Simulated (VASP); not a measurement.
The system is H4RuCl.

```xyz
6
Lattice="3.2502 0.0000 0.0000 0.0000 3.2502 0.0000 0.0000 0.0000 5.6022" Properties=species:S:1:pos:R:3 pbc="T T T"
H     1.6251    0.0000    0.0000
H     0.0000    1.6251    0.0000
H     0.0000    0.0000    1.5518
H     0.0000    0.0000    4.0504
Ru    0.0000    0.0000    0.0000
Cl    1.6251    1.6251    2.8011
```

The cell was generated, and may not be a known phase.

| Item | Value |
| --- | --- |
| Program | VASP 6.6.1 |
| Task | relaxation of cell and atoms |
| Functional | PBE |
| Potentials or basis | VASP PAW PBE potentials, release 64 (H, Ru_pv, Cl) |
| Cutoff | 600 eV |
| k mesh | 6 × 6 × 4 |
| Occupations | gaussian, width 0.1 eV |
| Spin | collinear spin, ferromagnetic start |
| Starting moments | [0.0, 0.0, 0.0, 0.0, 1.0, 0.0] μB |

At the start: pressure 10.9 GPa; volume 9.86 Å³/atom.

Q: How do energy, volume and symmetry change on relaxing?

A: Over 24 steps the energy falls by 159.5 meV/atom and the volume is 9.32 Å³/atom (-5.5 %); space group P4/mmm (No. 123, to 0.1 Å) before and after; moment 0.00 μB per cell.

Step by step:
| step | energy change (eV) | largest force (eV/Å) | pressure (GPa) | volume (Å³) |
| --- | --- | --- | --- | --- |
| 1 | 0.0000 | 2.6866 | 10.86 | 59.18 |
| 2 | -0.2379 | 0.1791 | -2.24 | 65.07 |
| 3 | -0.2355 | 0.6203 | 1.61 | 62.60 |
| 4 | -0.2572 | 0.1448 | -0.62 | 63.92 |
| 5 | -0.2573 | 0.1831 | -0.44 | 63.80 |
| 6 | -0.2691 | 0.2061 | -0.54 | 63.61 |
| 7 | -0.2961 | 0.2746 | -0.79 | 63.00 |
| 8 | -0.3110 | 0.4484 | -1.05 | 61.69 |
| 9 | -0.3181 | 0.3969 | -0.96 | 61.43 |
| 10 | -0.3351 | 0.2625 | -1.06 | 60.65 |
| 11 | -0.3580 | 0.1072 | -0.78 | 59.10 |
| 12 | -0.4227 | 0.1705 | 0.78 | 56.01 |
| 13 | -0.6077 | 2.1618 | 12.54 | 49.89 |
| 14 | -0.4388 | 0.3216 | 1.79 | 55.23 |
| 15 | -0.6049 | 0.7039 | 5.26 | 52.55 |
| 16 | -0.7046 | 0.4707 | 7.94 | 51.22 |
| 17 | -0.7156 | 0.1654 | 9.74 | 50.55 |
| 18 | -0.7175 | 0.0971 | 9.11 | 50.77 |
| 19 | -0.9235 | 0.1753 | 1.79 | 54.61 |
| 20 | -0.9467 | 0.1773 | -1.57 | 57.08 |
| 21 | -0.9478 | 0.1786 | -1.06 | 56.67 |
| 22 | -0.9545 | 0.1887 | -0.36 | 56.25 |
| 23 | -0.9545 | 0.1681 | -0.39 | 56.27 |
| 24 | -0.9571 | 0.0211 | -0.09 | 55.93 |

Final structure:
```cif
data_structure
_symmetry_space_group_name_H-M 'P 1'
_symmetry_Int_Tables_number 1
_cell_length_a 3.5547
_cell_length_b 3.5547
_cell_length_c 4.4265
_cell_angle_alpha 90.000
_cell_angle_beta 90.000
_cell_angle_gamma 90.000
_cell_volume 55.93
loop_
_atom_site_label
_atom_site_type_symbol
_atom_site_fract_x
_atom_site_fract_y
_atom_site_fract_z
_atom_site_occupancy
H1 H 0.50000 0.00000 0.00000 1
H2 H 0.00000 0.50000 0.00000 1
H3 H 0.00000 0.00000 0.40640 1
H4 H 0.00000 0.00000 0.59360 1
Ru1 Ru 0.00000 0.00000 0.00000 1
Cl1 Cl 0.50000 0.50000 0.50000 1
```

Caveat: a cell axis changed by over 15 % at a fixed basis, so the end point is rough.

Run time: the PBE cell relaxation behind this (6 atoms in its input) took 49 min (wall time) on one MPI rank of Intel Xeon 8259CL. The command was `mpirun -np 1 vasp_std > vasp.out`. The host was shared, so the time is rough.
